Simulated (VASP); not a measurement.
# Pt2Cl (P6/mmm) in VASP: a series of runs, part 2 of 2

VASP 6.6.1.

### Step 4. Single point, PBE

INCAR

```
SYSTEM = Pt2Cl
PREC     = Accurate       ! precision mode
ENCUT    = 500            ! plane-wave cutoff, eV
EDIFF    = 1E-6           ! SCF threshold, eV
ISMEAR   = 0              ! smearing method
SIGMA    = 0.1            ! smearing width, eV
LREAL    = .False.        ! projectors in reciprocal space
LASPH    = .True.         ! aspherical terms in the spheres
NELM     = 120            ! most SCF steps
ALGO     = Normal         ! electronic algorithm
ISIF     = 2              ! what is computed and relaxed
LWAVE    = .False.        ! write WAVECAR
LCHARG   = .False.        ! write CHGCAR
GGA      = PE             ! functional
NBANDS   = 20             ! bands
GGA_COMPAT= .False.
```

KPOINTS

```
regular mesh
0
Gamma
  12 12 6
  0 0 0
```

POSCAR

```
Pt2Cl
1.0
    2.8000846375      0.0000000000      0.0000000000
   -1.4000423188      2.4249444288      0.0000000000
    0.0000000000      0.0000000000      7.4604194610
Pt Cl
2 1
Direct
    0.0000000000      0.0000000000      0.8293645223
    0.0000000000      0.0000000000      0.1706354777
    0.0000000000      0.0000000000      0.5000000000
```

Potentials or basis: VASP PAW PBE potentials, release 64 (Pt, Cl).

On the command line:

```
> cat potpaw_PBE.64/Pt/POTCAR potpaw_PBE.64/Cl/POTCAR > POTCAR
> mpirun -np 1 vasp_std > vasp.out
```

OUTCAR:

```text
SYSTEM = Pt2Cl
   PREC = Accurate
   ENCUT = 500
   EDIFF = 1E-6
   ISMEAR = 0
   LREAL = .False.
   LASPH = .True.
   NELM = 120
   ISIF = 2
   GGA = PE

 ion  position               nearest neighbor table
   1  0.000  0.000  0.829-   3 2.46   2 2.55
   2  0.000  0.000  0.171-   3 2.46   1 2.55
   3  0.000  0.000  0.500-   1 2.46   2 2.46

  LATTYP: Found a hexagonal cell.
 ALAT       =     2.8000846375
 C/A-ratio  =     2.6643549845

[... 744 lines left out ...]

  FORCE on cell =-STRESS in cart. coord.  units (eV):
  Direction    XX          YY          ZZ          XY          YZ          ZX
  --------------------------------------------------------------------------------------
  -------------------------------------------------------------------------------------
  Total       -0.0943447     -0.0943447     -0.1533247      0.0000000      0.0000000      0.0000000
  in kB       -2.9839523     -2.9839523     -4.8493832      0.0000000      0.0000000      0.0000000
  external PRESSURE =      -3.6057626 kB  Pullay stress =       0.0000000 kB

 VOLUME and BASIS-vectors are now :
 -----------------------------------------------------------------------------
  energy-cutoff  :      500.00
  volume of cell :       50.66
      direct lattice vectors                 reciprocal lattice vectors
     2.800084637  0.000000000  0.000000000     0.357132062  0.206190292  0.000000000
    -1.400042319  2.424944429  0.000000000     0.000000000  0.412380584  0.000000000
     0.000000000  0.000000000  7.460419461     0.000000000  0.000000000  0.134040721

 POSITION                                       TOTAL-FORCE (eV/Angst)
 -----------------------------------------------------------------------------------
      0.00000      0.00000      6.18741         0.000000      0.000000      0.015001
      0.00000      0.00000      1.27301        -0.000000     -0.000000     -0.015001
      0.00000      0.00000      3.73021         0.000000      0.000000      0.000000
 -----------------------------------------------------------------------------------
    total drift:                                0.000000      0.000000      0.000000

  FREE ENERGIE OF THE ION-ELECTRON SYSTEM (eV)
  ---------------------------------------------------
  free  energy   TOTEN  =       -13.3623511346 eV

  energy  without entropy=      -13.3502571540  energy(sigma->0) =      -13.35630414
```

OSZICAR:

```text
N       E                     dE             d eps       ncg     rms          rms(c)
DAV:   1     0.147861640768E+03    0.14786E+03   -0.13053E+04  3040   0.120E+03
DAV:   2    -0.824770208853E+01   -0.15611E+03   -0.14970E+03  3660   0.260E+02
DAV:   3    -0.145251904311E+02   -0.62775E+01   -0.62024E+01  3584   0.499E+01
DAV:   4    -0.145858965023E+02   -0.60706E-01   -0.60670E-01  3436   0.555E+00
DAV:   5    -0.145866948313E+02   -0.79833E-03   -0.79826E-03  3592   0.655E-01    0.150E+01
DAV:   6    -0.139690000643E+02    0.61769E+00   -0.89668E+00  3624   0.193E+01    0.114E+01
DAV:   7    -0.135152003590E+02    0.45380E+00   -0.92435E+00  3584   0.116E+01    0.561E+00
DAV:   8    -0.133640523599E+02    0.15115E+00   -0.84421E-01  3456   0.575E+00    0.218E+00
DAV:   9    -0.133640690453E+02   -0.16685E-04   -0.42538E-02  3464   0.133E+00    0.396E-01
DAV:  10    -0.133623354649E+02    0.17336E-02   -0.73430E-03  3400   0.496E-01    0.161E-01
DAV:  11    -0.133623471483E+02   -0.11683E-04   -0.49218E-04  3396   0.141E-01    0.396E-02
DAV:  12    -0.133623502119E+02   -0.30637E-05   -0.22105E-05  3604   0.297E-02    0.200E-02
DAV:  13    -0.133623512190E+02   -0.10071E-05   -0.21029E-06  2232   0.104E-02    0.548E-03
DAV:  14    -0.133623511346E+02    0.84363E-07   -0.34587E-07  1844   0.352E-03
   1 F= -.13362351E+02 E0= -.13356304E+02  d E =-.120940E-01
```

stdout:

```text
POSCAR found type information on POSCAR PtCl
 POSCAR found :  2 types and       3 ions
 scaLAPACK will be used
 LDA part: xc-table for (Slater+PW92), standard interpolation
 POSCAR, INCAR and KPOINTS ok, starting setup
 FFT: planning ... GRIDC
 FFT: planning ... GRID_SOFT
 FFT: planning ... GRID
 WAVECAR not read
 entering main loop
```

It took 48 s on 1 thread of Intel Xeon 8481C, shared host; peak memory 0.2 GiB.

What came out:

| Quantity | Value |
| --- | --- |
| Free energy | -13.3624 eV |
| Pressure | -0.4 GPa |
| Largest force | 0.015 eV/Å |
| Band gap on the k mesh | zero (an odd number of electrons rules out a gap without spin polarisation) |

Forces on the atoms (eV/Å):
```
Pt   0.000  0.000  0.015
Pt   0.000  0.000 -0.015
Cl   0.000  0.000  0.000
```

Caveat: spin-orbit coupling is left out, which moves the levels of the heavy elements.

### Step 5. The runs side by side

```tsv
spin	cell	k mesh	gap on the mesh (eV)	pressure (GPa)	largest force (eV/Å)
collinear	a = 2.812, b = 2.812, c = 7.388 Å, angles 90.0, 90.0, 120.0°, 3 atoms, atomic positions A	6 × 6 × 4	none	-0.5	0.26
off	a = 2.861, b = 2.861, c = 7.573 Å, angles 90.0, 90.0, 120.0°, 3 atoms, atomic positions B	12 × 12 × 6	none	-7.4	0.02
off	a = 2.800, b = 2.800, c = 7.460 Å, angles 90.0, 90.0, 120.0°, 3 atoms, atomic positions C	12 × 12 × 6	none	-0.4	0.02
```

Alike in all rows: task single point; level PBE; potentials or basis VASP PAW PBE potentials, release 64 (Pt, Cl); cutoff (eV) 500; smearing gaussian 0.1 eV.

Caveats: some runs use coarse meshes; spin-orbit coupling is left out, which moves the levels of the heavy elements; the cell stands under tension (at least some runs).

Total energies depend on the potentials used, so only differences within one code and one set of settings carry meaning.
